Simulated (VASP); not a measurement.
# ScH2 (I4_122) in VASP: further runs

The runs below take ScH2 through single point, relaxation of cell and atoms, with PBE.

Everything below comes from runs of VASP 6.6.1. Logs are shortened: lines on timing, memory, paths and dates and some standing lists are left out, and cuts for length are marked.

## 1. The cell of the first run

The structure is tetragonal, space group I4_122 (No. 98). The conventional cell has a = 5.627 Å, b = 5.627 Å, c = 4.680 Å, α = 90.00°, β = 90.00°, γ = 90.00°. Sc (site symmetry 222) has 6 H at 2.02 to 2.31 Å within 2.7 Å. Within 1.6 Å of H (site symmetry 2) lie 2 H at 1.17 Å.

The cell was built from a structure type or drawn by symmetry, and may not be a known phase.

## 2. Single point, PBE

Contents of INCAR:

```
  PREC = Accurate
  ENCUT = 520
  EDIFF = 1E-6
  ISMEAR = 0
  SIGMA = 0.1
  LREAL = False
  LASPH = True
  NELM = 60
  ALGO = Normal
  ISIF = 2
  LWAVE = False
  LCHARG = False
  GGA = PE
  NBANDS = 22
```

Contents of KPOINTS:

```
Automatic mesh
0
Gamma
  6 6 6
```

Contents of POSCAR:

```
ScH2
1.0
   -2.8136560934      2.8136560934      2.3401127401
    2.8136560934     -2.8136560934      2.3401127401
    2.8136560934      2.8136560934     -2.3401127401
Sc H
2 4
Direct
    0.5000000000      0.5000000000      0.0000000000
    0.2500000000      0.7500000000      0.5000000000
    0.2467795893      0.2467795893      0.4935591787
    0.7532204107      0.7532204107      0.5064408213
    0.5032204107      0.4967795893      0.5000000000
   -0.0032204107      0.0032204107      0.5000000000
```

Potentials or basis: VASP PAW PBE potentials, release 64 (Sc_sv, H).

Command:

```sh
$ cat potpaw_PBE.64/Sc_sv/POTCAR potpaw_PBE.64/H/POTCAR > POTCAR
$ mpirun -np 1 vasp_std > vasp.out
```

OUTCAR:

```text
PREC = Accurate
   ENCUT = 520
   EDIFF = 1E-6
   ISMEAR = 0
   LREAL = False
   LASPH = True
   NELM = 60
   ISIF = 2
   GGA = PE

 ion  position               nearest neighbor table
   1  0.500  0.500  0.000-   4 2.02   3 2.02   2 3.05   2 3.05   2 3.05   2 3.05
   2  0.250  0.750  0.500-   5 2.02   6 2.02   1 3.05   1 3.05   1 3.05   1 3.05
   3  0.247  0.247  0.494-   1 2.02
   4  0.753  0.753  0.506-   1 2.02
   5  0.503  0.497  0.500-   2 2.02
   6  0.997  0.003  0.500-   2 2.02

  LATTYP: Found a body centered tetragonal cell.
 ALAT       =     5.6273121868
 C/A-ratio  =     0.8316982113

  Lattice vectors:

 A1 = (  -2.8136560934,   2.8136560934,   2.3401127401)
 A2 = (   2.8136560934,  -2.8136560934,   2.3401127401)
 A3 = (   2.8136560934,   2.8136560934,  -2.3401127401)

Analysis of symmetry for initial positions (statically):
=====================================================================
 Subroutine PRICEL returns:
 Original cell was already a primitive cell.

 Routine SETGRP: Setting up the symmetry group for a
 body centered tetragonal supercell.

 Subroutine GETGRP returns: Found  8 space group operations
 (whereof  4 operations were pure point group operations)
 out of a pool of 16 trial point group operations.

The static configuration has the point symmetry D_2 .
 The point group associated with its full space group is D_4 .

Analysis of symmetry for dynamics (positions and initial velocities):
=====================================================================
 Subroutine PRICEL returns:
 Original cell was already a primitive cell.

 Routine SETGRP: Setting up the symmetry group for a
 body centered tetragonal supercell.

 Subroutine GETGRP returns: Found  8 space group operations
 (whereof  4 operations were pure point group operations)
 out of a pool of 16 trial point group operations.

The dynamic configuration has the point symmetry D_2 .
 The point group associated with its full space group is D_4 .

 Subroutine INISYM returns: Found  8 space group operations
 (whereof  4 operations are pure point group operations),
 and found     1 'primitive' translations

----------------------------------------------------------------------------------------

                                     Primitive cell

  volume of cell :      74.1035

  direct lattice vectors                    reciprocal lattice vectors
    -2.813656093  2.813656093  2.340112740     0.000000000  0.177704731  0.213664919
     2.813656093 -2.813656093  2.340112740     0.177704731  0.000000000  0.213664919
     2.813656093  2.813656093 -2.340112740     0.177704731  0.177704731  0.000000000

  length of vectors
     4.616215859  4.616215859  4.616215859     0.277905864  0.277905864  0.251312441

  position of ions in fractional coordinates (direct lattice)
     0.500000000  0.500000000  0.000000000
     0.250000000  0.750000000  0.500000000
     0.246779589  0.246779589  0.493559179
     0.753220411  0.753220411  0.506440821
     0.503220411  0.496779589  0.500000000
     0.996779589  0.003220411  0.500000000

  ion indices of the primitive-cell ions
   primitive index   ion index
                 1           1
                 2           2
                 3           3
                 4           4
                 5           5
                 6           6

----------------------------------------------------------------------------------------

 KPOINTS: Automatic mesh

Automatic generation of k-mesh.
 Grid dimensions read from file:
 generate k-points for:    6    6    6

 Generating k-lattice:

  Cartesian coordinates                     Fractional coordinates (reciprocal lattice)
     0.000000000  0.029617455  0.035610820     0.166666667  0.000000000 -0.000000000
     0.029617455  0.000000000  0.035610820     0.000000000  0.166666667 -0.000000000
     0.029617455  0.029617455  0.000000000     0.000000000  0.000000000  0.166666667

  Length of vectors
     0.046317644  0.046317644  0.041885407

  Shift w.r.t. Gamma in fractional coordinates (k-lattice)
     0.000000000  0.000000000  0.000000000

 Subroutine IBZKPT returns following result:
 ===========================================

 Found     30 irreducible k-points:

 Following reciprocal coordinates:
            Coordinates               Weight
  0.000000  0.000000  0.000000      1.000000
  0.166667  0.000000 -0.000000      8.000000
  0.333333  0.000000 -0.000000      8.000000
  0.500000  0.000000  0.000000      4.000000
  0.166667  0.166667 -0.000000      8.000000
  0.333333  0.166667 -0.000000     16.000000
[... 16 lines left out ...]
 -0.333333 -0.333333  0.166667      8.000000
 -0.166667 -0.333333  0.166667      8.000000
 [... further k-points ...]
   k-points           NKPTS =     30   k-points in BZ     NKDIM =     30   number of bands    NBANDS=     22
   number of dos      NEDOS =    301   number of ions     NIONS =      6
   total plane-waves  NPLWV =  46656
   dimension x,y,z NGX =    36 NGY =   36 NGZ =   36
   dimension x,y,z NGXF=    72 NGYF=   72 NGZF=   72
   ions per type =               2   4
   NGX,Y,Z   is equivalent  to a cutoff of  12.96, 12.96, 12.96 a.u.
   NGXF,Y,Z  is equivalent  to a cutoff of  25.93, 25.93, 25.93 a.u.
 SYSTEM =  unknown system
   PREC   = accura    normal or accurate (medium, high low for compatibility)
   ISTART =      0    job   : 0-new  1-cont  2-samecut
   ICHARG =      2    charge: 1-file 2-atom 10-const
   ISPIN  =      1    spin polarized calculation?
   LNONCOLLINEAR =      F non collinear calculations
   LSORBIT =      F    spin-orbit coupling
   LASPH  =      T    aspherical Exc in radial PAW
   ENCUT  =  520.0 eV  38.22 Ry    6.18 a.u.   8.58  8.58  8.58*2*pi/ulx,y,z
   NELM   =     60;   NELMIN=  2; NELMDL= -5     # of ELM steps
   EDIFF  = 0.1E-05   stopping-criterion for ELM
   LREAL  =      F    real-space projection
   EDIFFG = 0.1E-04   stopping-criterion for IOM
   NSW    =      0    number of steps for IOM
   IBRION =     -1    ionic relax: 0-MD 1-quasi-New 2-CG
   NFREE  =      0    steps in history (QN), initial steepest desc. (CG)
   ISIF   =      2    stress and relaxation
   ISYM   =      2    0-nonsym 1-usesym 2-fastsym
   POTIM  = 0.5000    time-step for ionic-motion
   TEBEG  =    0.0;   TEEND  =   0.0 temperature during run
   PSTRESS=    0.0 pullay stress
   NELECT =      26.0000    total number of electrons
   NUPDOWN=      -1.0000    fix difference up-down
   EMIN   =  10.00;   EMAX   =-10.00  energy-range for DOS
   EFERMI =   0.00;   METHOD = LEGACY
   ISMEAR =     0;   SIGMA  =   0.10  broadening in eV -4-tet -1-fermi 0-gaus
   EFERMI_NEDOS =   21; number of points for ismear=-14 and -15
   IALGO  =     38    algorithm
   IMIX   =      4    mixing-type and parameters
     AMIX     =   0.40;   BMIX     =  1.00
     AMIX_MAG =   1.60;   BMIX_MAG =  1.00
  volume/ion in A,a.u.               =      12.35        83.35
  Fermi-wavevector in a.u.,A,eV,Ry     =   1.154657  2.181985 18.139735  1.333233
  Thomas-Fermi vector in A             =   2.291292
   LORBIT       =      0    0 simple, 1 ext, 2 COOP (PROOUT), +10 PAW based schemes
   GGA     = PE    functional components
   LHFCALC =     F    Hartree Fock is set to
   AEXX    =    0.0000 exact exchange contribution
   IVDW    =     0    specifies the selected vdW correction
   LEPSILON=     F    determine dielectric tensor
   LRPA    =     F    only Hartree local field effects (RPA)
 non-spin polarized calculation
 Gauss-broadening in eV      SIGMA  =   0.10
  energy-cutoff  :      520.00
  volume of cell :       74.10
 maximum number of plane-waves:      2019
 NGX is ok and might be reduce to    36
   NGX = 17   NGY = 17   NGZ = 17

 number of electron      25.9999994 magnetization

 Free energy of the ion-electron system (eV)
  ---------------------------------------------------
  ext. energy  EPLUGINS =         0.00000000
  ---------------------------------------------------
  free energy    TOTEN  =       -23.37296676 eV

  energy without entropy =      -23.33665108  energy(sigma->0) =      -23.35480892

 E-fermi :   2.5853     XC(G=0):  -9.0368

 val. band max:        2.5519153533   @ k =   0.5000   0.0000   0.0000
 cond. band min:       2.5870405988   @ k =   0.1667   0.0000  -0.0000
 fundamental gap:      0.0351252455
 Fermi energy:         2.5853228384

 k-point     1 :       0.0000    0.0000    0.0000
  band No.  band energies     occupation
      1     -47.2552      2.00000
      2     -47.1617      2.00000
      3     -25.9977      2.00000
      4     -25.9977      2.00000
      5     -25.9582      2.00000
      6     -25.9090      2.00000
[... 14 lines left out ...]
     21       6.3460      0.00000
     22       6.7181      0.00000

 k-point     2 :       0.1667    0.0000   -0.0000
  band No.  band energies     occupation
      1     -47.2505      2.00000
      2     -47.1662      2.00000
      3     -26.0133      2.00000
      4     -25.9927      2.00000
      5     -25.9624      2.00000
      6     -25.8952      2.00000
[... 14 lines left out ...]
     21       6.1478      0.00000
     22       6.9627      0.00000

 k-point     3 :       0.3333    0.0000   -0.0000
  band No.  band energies     occupation
      1     -47.2390      2.00000
      2     -47.1774      2.00000
      3     -26.0337      2.00000
      4     -25.9928      2.00000
      5     -25.9741      2.00000
      6     -25.8565      2.00000
[... 14 lines left out ...]
     21       5.9998      0.00000
     22       6.6982      0.00000
[... 476 lines left out ...]
 k-point    23 :      -0.3333   -0.3333    0.1667
  band No.  band energies     occupation
      1     -47.2279      2.00000
      2     -47.1879      2.00000
      3     -26.0731      2.00000
      4     -26.0094      2.00000
      5     -25.9489      2.00000
      6     -25.9111      2.00000
[... 14 lines left out ...]
     21       5.7476      0.00000
     22       6.7229      0.00000

 k-point    24 :      -0.1667   -0.3333    0.1667
  band No.  band energies     occupation
      1     -47.2387      2.00000
      2     -47.1773      2.00000
      3     -26.0571      2.00000
      4     -26.0038      2.00000
      5     -25.9561      2.00000
      6     -25.9119      2.00000
[... 14 lines left out ...]
     21       6.3015      0.00000
     22       6.8883      0.00000

 [... further k-points ...]

------------------------ aborting loop because EDIFF is reached ----------------------------------------

  FORCE on cell =-STRESS in cart. coord.  units (eV):
  Direction    XX          YY          ZZ          XY          YZ          ZX
  --------------------------------------------------------------------------------------
  -------------------------------------------------------------------------------------
  Total       -0.0434849     -0.0434849     -0.0481455     -0.0000000      0.0000000      0.0000000
  in kB       -0.9401791     -0.9401791     -1.0409435     -0.0000000      0.0000000      0.0000000
  external PRESSURE =      -0.9737672 kB  Pullay stress =       0.0000000 kB

 VOLUME and BASIS-vectors are now :
 -----------------------------------------------------------------------------
  energy-cutoff  :      520.00
  volume of cell :       74.10
      direct lattice vectors                 reciprocal lattice vectors
    -2.813656093  2.813656093  2.340112740     0.000000000  0.177704731  0.213664919
     2.813656093 -2.813656093  2.340112740     0.177704731  0.000000000  0.213664919
     2.813656093  2.813656093 -2.340112740     0.177704731  0.177704731  0.000000000

 POSITION                                       TOTAL-FORCE (eV/Angst)
 -----------------------------------------------------------------------------------
      0.00000      0.00000      2.34011         0.000000     -0.000000      0.000000
      2.81366      0.00000      1.17006         0.000000     -0.000000      0.000000
      1.38871      1.38871     -0.00000         0.005953      0.005953     -0.000000
      1.42495      1.42495      2.34011        -0.005953     -0.005953      0.000000
      1.38871      1.42495      1.17006         0.005953     -0.005953      0.000000
     -1.38871      4.20236      1.17006        -0.005953      0.005953      0.000000
 -----------------------------------------------------------------------------------
    total drift:                               -0.000000      0.000000      0.000000

  FREE ENERGIE OF THE ION-ELECTRON SYSTEM (eV)
  ---------------------------------------------------
  free  energy   TOTEN  =       -23.3729667586 eV

  energy  without entropy=      -23.3366510761  energy(sigma->0) =      -23.35480892
```

It took 40 s on 1 thread of Intel Xeon Platinum 8375C at 2.90GHz (Ice Lake), shared host; peak memory 0.22 GiB.

Results:

```yaml
Free_energy: -23.3730 eV
Pressure: -0.1 GPa
Largest_force: 0.008 eV/Å
Band_gap_on_the_k_mesh: zero (bands 13 and 14 overlap by 0.34 eV)
```

Forces in eV/Å, atoms in the order of the input:
```
Sc   0.000  0.000  0.000
Sc   0.000  0.000  0.000
H    0.006  0.006  0.000
H   -0.006 -0.006  0.000
H    0.006 -0.006  0.000
H   -0.006  0.006  0.000
```

## 3. Relaxation of cell and atoms, PBE

This run uses another cell than the first one, of 10.62 Å³/atom.

Contents of INCAR:

```
PREC = Accurate
ENCUT = 600
EDIFF = 1E-6
ISMEAR = 0
SIGMA = 0.1
LREAL = False
LASPH = True
NELM = 100
ALGO = Normal
ISIF = 3
LWAVE = False
LCHARG = False
GGA = PE
IBRION = 2
NSW = 90
EDIFFG = -0.04
```

KPOINTS is that of step 2.

Contents of POSCAR:

```
ScH2
1.0
   -2.3406232819      2.3406232819      2.9075544002
    2.3406232819     -2.3406232819      2.9075544002
    2.3406232819      2.3406232819     -2.9075544002
Sc H
2 4
Direct
    0.5000000000      0.5000000000      0.0000000000
    0.2500000000      0.7500000000      0.5000000000
    0.2500000000      0.2500000000      0.5000000000
    0.7500000000      0.7500000000      0.5000000000
    0.5000000000      0.5000000000      0.5000000000
    0.0000000000      0.0000000000      0.5000000000
```

Potentials or basis: VASP PAW PBE potentials, release 64 (Sc_sv, H).

Command:

```sh
$ cat potpaw_PBE.64/Sc_sv/POTCAR potpaw_PBE.64/H/POTCAR > POTCAR
$ mpirun -np 1 vasp_std > vasp.out
```

Wall time 5 min (1 thread of Intel Xeon Platinum 8375C at 2.90GHz (Ice Lake), shared host); peak memory 0.23 GiB.

The run converged. Its results:

```
Free energy                           : -23.3556 eV
Relaxed volume                        : 12.22 Å³/atom
Relaxed cell                          : a = 4.597 Å, b = 4.597 Å, c = 4.597 Å, α = 105.07°, β = 105.07°, γ = 118.69°
Space group after relaxing (to 0.1 Å) : I4_122 (No. 98)
Energy gained by relaxing             : 430.1 meV/atom
Ionic steps                           : 14
Pressure after relaxing               : 0.3 GPa
Largest force after relaxing          : 0.007 eV/Å
Band gap on the k mesh                : zero (bands 13 and 14 overlap by 0.35 eV)
```

Forces on the atoms (eV/Å):
```
Sc   0.000  0.000  0.000
Sc   0.000  0.000  0.000
H   -0.005 -0.005  0.000
H    0.005  0.005  0.000
H   -0.005  0.005  0.000
H    0.005 -0.005  0.000
```

Stress tensor (GPa, compression positive):
```
0.37 0.00 0.00
0.00 0.37 0.00
0.00 0.00 0.17
```

Step by step:
```tsv
step	energy change (eV)	largest force (eV/Å)	pressure (GPa)	volume (Å³)
1	0.0000	2.8683	22.20	63.72
2	-2.0048	0.1611	-0.22	78.07
3	-2.0271	0.0742	-2.41	80.78
4	-2.0281	0.0411	-2.10	80.37
5	-2.1447	0.0790	-1.98	78.72
6	-2.3697	0.1746	-1.41	75.14
7	-2.4785	0.1694	1.52	67.40
8	-2.4866	0.2069	0.67	69.12
9	-2.4876	0.1986	0.85	68.71
10	-2.5099	0.2025	0.31	69.75
11	-2.5319	0.2141	-0.63	71.81
12	-2.5503	0.1727	-0.26	71.88
13	-2.5761	0.0025	0.85	72.07
14	-2.5803	0.0069	0.30	73.29
```

Final structure:
```cif
data_structure
_symmetry_space_group_name_H-M 'P 1'
_symmetry_Int_Tables_number 1
_cell_length_a 4.5966
_cell_length_b 4.5966
_cell_length_c 4.5966
_cell_angle_alpha 105.070
_cell_angle_beta 105.070
_cell_angle_gamma 118.685
_cell_volume 73.29
loop_
_atom_site_label
_atom_site_type_symbol
_atom_site_fract_x
_atom_site_fract_y
_atom_site_fract_z
_atom_site_occupancy
Sc1 Sc 0.50000 0.50000 0.00000 1
Sc2 Sc 0.25000 0.75000 0.50000 1
H1 H 0.24572 0.24572 0.49144 1
H2 H 0.75428 0.75428 0.50856 1
H3 H 0.50428 0.49572 0.50000 1
H4 H 0.99572 0.00428 0.50000 1
```

Levels at points of the mesh, in eV from the Fermi level:
```tsv
k point	band 11	band 12	band 13	band 14	band 15	band 16
(0.00, 0.00, 0.00)	-4.11	-2.31	0.07	0.63	1.15	1.15
(0.50, 0.00, 0.00)	-1.15	-0.40	-0.03	0.04	0.89	1.33
(0.50, 0.50, 0.00)	-3.48	-2.10	-0.26	0.23	0.32	1.16
(0.50, 0.50, 0.50)	-4.58	-1.33	-1.33	0.52	1.18	1.32
```

Caveat: the volume moved by over 15 % at a fixed basis, so the end points are rough.
